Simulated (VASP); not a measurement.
MnSn3:

```
CELL_PARAMETERS angstrom
4.60277 0.00000 0.00000
0.00000 4.60277 0.00000
0.00000 0.00000 4.60277
ATOMIC_POSITIONS crystal
Sn 0.00000 0.50000 0.50000
Sn 0.50000 0.00000 0.50000
Sn 0.50000 0.50000 0.00000
Mn 0.00000 0.00000 0.00000
```

```yaml
Program: VASP 6.6.1
Task: relaxation of cell and atoms
Functional: PBE
Potentials_or_basis: VASP PAW PBE potentials, release 64 (Sn_d, Mn_pv)
Cutoff: 500 eV
k_mesh: 10 × 10 × 10
Occupations: gaussian, width 0.1 eV
Spin: no spin polarisation
```

At the start: pressure -5.9 GPa; volume 24.38 Å³/atom.

Question: How do energy, volume and symmetry change on relaxing?

Answer: Over 3 steps the energy falls by 52.1 meV/atom and the volume is 21.82 Å³/atom (-10.5 %); space group Pm-3m (No. 221, to 0.1 Å) before and after.

The path:
```csv
step,energy change (eV),largest force (eV/Å),pressure (GPa),volume (Å³)
1,0.0000,0.0000,-5.88,97.51
2,-0.1996,0.0000,1.56,85.43
3,-0.2085,0.0000,0.05,87.27
```

Final structure:
```
Sn Mn
1.0
     4.43564    0.00000    0.00000
     0.00000    4.43564    0.00000
     0.00000    0.00000    4.43564
Sn Mn
3 1
Direct
  0.00000 0.50000 0.50000
  0.50000 0.00000 0.50000
  0.50000 0.50000 0.00000
  0.00000 0.00000 0.00000
```

Caveat: the run has no spin polarisation.

Time and hardware: the PBE cell relaxation behind this (4 atoms in its input) needed 2.9 min of wall time on one MPI rank of Intel Xeon 6975P-C (Granite Rapids). The command was `mpirun -np 1 vasp_std > vasp.out`. The host was shared with other jobs, which can slow a run.
